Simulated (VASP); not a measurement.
# W5C (P6/mmm) in VASP: notebook, part 2 of 2

VASP 6.6.1. Earlier steps stand in the parts before.

### Step 4. Single point, PBE

This run uses another cell than the first one, of 15.90 Å³/atom.

Input file INCAR:

```
ALGO     = Normal         # electronic algorithm
EDIFF    = 1E-6           # SCF threshold, eV
ENCUT    = 600            # plane-wave cutoff, eV
GGA      = PE             # functional
GGA_COMPAT= F            
ISIF     = 2              # what is computed and relaxed
ISMEAR   = 0              # smearing method
LASPH    = T              # aspherical terms in the spheres
LCHARG   = F              # write CHGCAR
LREAL    = F              # projectors in reciprocal space
LWAVE    = F              # write WAVECAR
NBANDS   = 46             # bands
NELM     = 120            # most SCF steps
PREC     = Accurate       # precision mode
SIGMA    = 0.2            # smearing width, eV
```

Input file KPOINTS:

```
k-points
0
Gamma
  4 4 3
```

Input file POSCAR:

```
W5C
1.0
    4.6794123198      0.0000000000      0.0000000000
   -2.3397061599      4.0524899437      0.0000000000
    0.0000000000      0.0000000000      5.0314538452
W C
5 1
Direct
    0.3333333333      0.6666666667      0.5000000000
    0.6666666667      0.3333333333      0.5000000000
    0.3333333333      0.6666666667      0.0000000000
    0.6666666667      0.3333333333      0.0000000000
    0.0000000000      0.0000000000      0.5000000000
    0.0000000000      0.0000000000      0.0000000000
```

Potentials or basis: VASP PAW PBE potentials, release 64 (W_sv, C).

On the command line:

```sh
$ cat potpaw_PBE.64/W_sv/POTCAR potpaw_PBE.64/C/POTCAR > POTCAR
$ mpirun -np 1 vasp_std > vasp.out
```

OUTCAR:

```text
EDIFF = 1E-6
   ENCUT = 600
   GGA = PE
   ISIF = 2
   ISMEAR = 0
   LASPH = T
   LREAL = F
   NELM = 120
   PREC = Accurate

 ion  position               nearest neighbor table
   1  0.333  0.667  0.500-   3 2.52   3 2.52   2 2.70   2 2.70   5 2.70   5 2.70   5 2.70   2 2.70

   2  0.667  0.333  0.500-   4 2.52   4 2.52   1 2.70   1 2.70   5 2.70   5 2.70   5 2.70   1 2.70

   3  0.333  0.667  0.000-   1 2.52   1 2.52   4 2.70   4 2.70   6 2.70   6 2.70   6 2.70   4 2.70

   4  0.667  0.333  0.000-   2 2.52   2 2.52   3 2.70   3 2.70   6 2.70   6 2.70   6 2.70   3 2.70

   5  0.000  0.000  0.500-   6 2.52   6 2.52   1 2.70   2 2.70   1 2.70   2 2.70   2 2.70   1 2.70

   6  0.000  0.000  0.000-   5 2.52   5 2.52   3 2.70   4 2.70   3 2.70   4 2.70   4 2.70   3 2.70

  LATTYP: Found a hexagonal cell.
 ALAT       =     4.6794123198
 C/A-ratio  =     1.0752319952

  Lattice vectors:

 A1 = (   4.6794123198,   0.0000000000,   0.0000000000)
 A2 = (  -2.3397061599,   4.0524899437,   0.0000000000)
 A3 = (   0.0000000000,   0.0000000000,   5.0314538452)

Analysis of symmetry for initial positions (statically):
=====================================================================
 Subroutine PRICEL returns:
 Original cell was already a primitive cell.

 Routine SETGRP: Setting up the symmetry group for a
 hexagonal supercell.

 Subroutine GETGRP returns: Found 24 space group operations
 (whereof 24 operations were pure point group operations)
 out of a pool of 24 trial point group operations.

The static configuration has the point symmetry D_6h.

Analysis of symmetry for dynamics (positions and initial velocities):
=====================================================================
 Subroutine PRICEL returns:
 Original cell was already a primitive cell.

 Routine SETGRP: Setting up the symmetry group for a
 hexagonal supercell.

 Subroutine GETGRP returns: Found 24 space group operations
 (whereof 24 operations were pure point group operations)
 out of a pool of 24 trial point group operations.

The dynamic configuration has the point symmetry D_6h.

 Subroutine INISYM returns: Found 24 space group operations
 (whereof 24 operations are pure point group operations),
 and found     1 'primitive' translations

----------------------------------------------------------------------------------------

                                     Primitive cell

  volume of cell :      95.4128

  direct lattice vectors                    reciprocal lattice vectors
     4.679412320  0.000000000  0.000000000     0.213702049  0.123380935  0.000000000
    -2.339706160  4.052489944  0.000000000     0.000000000  0.246761871  0.000000000
     0.000000000  0.000000000  5.031453845     0.000000000  0.000000000  0.198749711

  length of vectors
     4.679412320  4.679412320  5.031453845     0.246761871  0.246761871  0.198749711

  position of ions in fractional coordinates (direct lattice)
     0.333333333  0.666666667  0.500000000
     0.666666667  0.333333333  0.500000000
[... 35 lines left out ...]
 Subroutine IBZKPT returns following result:
 ===========================================

 Found      8 irreducible k-points:

 Following reciprocal coordinates:
            Coordinates               Weight
  0.000000  0.000000  0.000000      1.000000
  0.250000 -0.000000  0.000000      6.000000
  0.500000 -0.000000  0.000000      3.000000
  0.250000  0.250000  0.000000      6.000000
  0.000000  0.000000  0.333333      2.000000
  0.250000 -0.000000  0.333333     12.000000
  0.500000 -0.000000  0.333333      6.000000
  0.250000  0.250000  0.333333     12.000000
   k-points           NKPTS =      8   k-points in BZ     NKDIM =      8   number of bands    NBANDS=     46
   number of dos      NEDOS =    301   number of ions     NIONS =      6
   total plane-waves  NPLWV =  64000
   dimension x,y,z NGX =    40 NGY =   40 NGZ =   40
   dimension x,y,z NGXF=    80 NGYF=   80 NGZF=   80
   ions per type =               5   1
   NGX,Y,Z   is equivalent  to a cutoff of  14.21, 14.21, 13.22 a.u.
   NGXF,Y,Z  is equivalent  to a cutoff of  28.42, 28.42, 26.43 a.u.
 SYSTEM =  unknown system
   PREC   = accura    normal or accurate (medium, high low for compatibility)
   ISTART =      0    job   : 0-new  1-cont  2-samecut
   ICHARG =      2    charge: 1-file 2-atom 10-const
   ISPIN  =      1    spin polarized calculation?
   LNONCOLLINEAR =      F non collinear calculations
   LSORBIT =      F    spin-orbit coupling
   LASPH  =      T    aspherical Exc in radial PAW
   ENCUT  =  600.0 eV  44.10 Ry    6.64 a.u.   9.35  9.35 10.05*2*pi/ulx,y,z
   NELM   =    120;   NELMIN=  2; NELMDL= -5     # of ELM steps
   EDIFF  = 0.1E-05   stopping-criterion for ELM
   LREAL  =      F    real-space projection
   EDIFFG = 0.1E-04   stopping-criterion for IOM
   NSW    =      0    number of steps for IOM
   IBRION =     -1    ionic relax: 0-MD 1-quasi-New 2-CG
   NFREE  =      0    steps in history (QN), initial steepest desc. (CG)
   ISIF   =      2    stress and relaxation
   ISYM   =      2    0-nonsym 1-usesym 2-fastsym
   POTIM  = 0.5000    time-step for ionic-motion
   TEBEG  =    0.0;   TEEND  =   0.0 temperature during run
   PSTRESS=    0.0 pullay stress
   NELECT =      74.0000    total number of electrons
   NUPDOWN=      -1.0000    fix difference up-down
   EMIN   =  10.00;   EMAX   =-10.00  energy-range for DOS
   EFERMI =   0.00;   METHOD = LEGACY
   ISMEAR =     0;   SIGMA  =   0.20  broadening in eV -4-tet -1-fermi 0-gaus
   EFERMI_NEDOS =   21; number of points for ismear=-14 and -15
   IALGO  =     38    algorithm
   IMIX   =      4    mixing-type and parameters
     AMIX     =   0.40;   BMIX     =  1.00
     AMIX_MAG =   1.60;   BMIX_MAG =  1.00
  volume/ion in A,a.u.               =      15.90       107.31
  Fermi-wavevector in a.u.,A,eV,Ry     =   1.504122  2.842379 30.781602  2.262384
  Thomas-Fermi vector in A             =   2.615143
   LORBIT       =      0    0 simple, 1 ext, 2 COOP (PROOUT), +10 PAW based schemes
   GGA     = PE    functional components
   LHFCALC =     F    Hartree Fock is set to
   AEXX    =    0.0000 exact exchange contribution
   IVDW    =     0    specifies the selected vdW correction
   LEPSILON=     F    determine dielectric tensor
   LRPA    =     F    only Hartree local field effects (RPA)
 non-spin polarized calculation
 Gauss-broadening in eV      SIGMA  =   0.20
  energy-cutoff  :      600.00
  volume of cell :       95.41
 maximum number of plane-waves:      3190
 NGX is ok and might be reduce to    40

 number of electron      73.9999992 magnetization

 Free energy of the ion-electron system (eV)
  ---------------------------------------------------
  ext. energy  EPLUGINS =         0.00000000
  ---------------------------------------------------
  free energy    TOTEN  =       -64.57480442 eV

  energy without entropy =      -64.51359979  energy(sigma->0) =      -64.54420211

 E-fermi :   9.6643     XC(G=0): -12.8924

 val. band max:        9.5548567304   @ k =   0.2500   0.2500   0.0000
 cond. band min:       9.6866489361   @ k =   0.0000   0.0000   0.3333
 fundamental gap:      0.1317922057
 Fermi energy:         9.6643221039

 k-point     1 :       0.0000    0.0000    0.0000
  band No.  band energies     occupation
      1     -64.6927      2.00000
      2     -64.4830      2.00000
      3     -64.3796      2.00000
      4     -63.9718      2.00000
      5     -63.8731      2.00000
      6     -29.5932      2.00000
[... 381 lines left out ...]
     45      12.0269      0.00000
     46      12.4563      0.00000

------------------------ aborting loop because EDIFF is reached ----------------------------------------

  FORCE on cell =-STRESS in cart. coord.  units (eV):
  Direction    XX          YY          ZZ          XY          YZ          ZX
  --------------------------------------------------------------------------------------
  -------------------------------------------------------------------------------------
  Total        0.3037050      0.3037050      0.7834927      0.0000000     -0.0000000      0.0000000
  in kB        5.0998315      5.0998315     13.1564517      0.0000000     -0.0000000      0.0000000
  external PRESSURE =       7.7853716 kB  Pullay stress =       0.0000000 kB

 VOLUME and BASIS-vectors are now :
 -----------------------------------------------------------------------------
  energy-cutoff  :      600.00
  volume of cell :       95.41
      direct lattice vectors                 reciprocal lattice vectors
     4.679412320  0.000000000  0.000000000     0.213702049  0.123380935  0.000000000
    -2.339706160  4.052489944  0.000000000     0.000000000  0.246761871  0.000000000
     0.000000000  0.000000000  5.031453845     0.000000000  0.000000000  0.198749711

 POSITION                                       TOTAL-FORCE (eV/Angst)
 -----------------------------------------------------------------------------------
     -0.00000      2.70166      2.51573         0.000000     -0.000000     -0.000000
      2.33971      1.35083      2.51573        -0.000000      0.000000     -0.000000
     -0.00000      2.70166      0.00000         0.000000     -0.000000      0.000000
      2.33971      1.35083      0.00000        -0.000000      0.000000     -0.000000
      0.00000      0.00000      2.51573         0.000000      0.000000     -0.000000
      0.00000      0.00000      0.00000         0.000000      0.000000     -0.000000
 -----------------------------------------------------------------------------------
    total drift:                                0.000000     -0.000000     -0.000000

  FREE ENERGIE OF THE ION-ELECTRON SYSTEM (eV)
  ---------------------------------------------------
  free  energy   TOTEN  =       -64.5748044199 eV

  energy  without entropy=      -64.5135997944  energy(sigma->0) =      -64.54420211
```

Wall time 91 s (1 thread of Intel Xeon 8481C, shared host); peak memory 0.24 GiB.

Results:

```
Free energy            : -64.5748 eV
Pressure               : 0.8 GPa
Band gap on the k mesh : zero (bands 37 and 38 overlap by 1.14 eV)
```

Stress tensor (GPa, compression positive):
```
0.51 0.00 0.00
0.00 0.51 0.00
0.00 0.00 1.32
```

Caveat: the k points lie up to 0.42 Å⁻¹ apart, too coarse for converged energies and pressures of a metal; spin-orbit coupling is left out, which moves the levels of the heavy elements.

### Step 5. Summary

| cell | gap on the mesh (eV) | pressure (GPa) | largest force (eV/Å) |
| --- | --- | --- | --- |
| a = 4.598, b = 4.598, c = 5.026 Å, angles 90.0, 90.0, 120.0°, 6 atoms, atomic positions A | none | 0.7 | 0.01 |
| a = 5.020, b = 5.020, c = 6.215 Å, angles 90.0, 90.0, 120.0°, 6 atoms, atomic positions B | none | 0.5 | 0.10 |
| a = 4.679, b = 4.679, c = 5.031 Å, angles 90.0, 90.0, 120.0°, 6 atoms, atomic positions C | none | 0.8 | - |

Alike in all rows: task single point; level PBE; potentials or basis VASP PAW PBE potentials, release 64 (W_sv, C); no spin polarisation; k mesh 4 × 4 × 3; cutoff (eV) 600; smearing gaussian 0.2 eV.

Caveats: all runs use coarse meshes; spin-orbit coupling is left out, which moves the levels of the heavy elements.

Total energies depend on the potentials used, so only differences within one code and one set of settings carry meaning.

The gap in the log of VASP goes by the Fermi energy; the results here count the filled bands.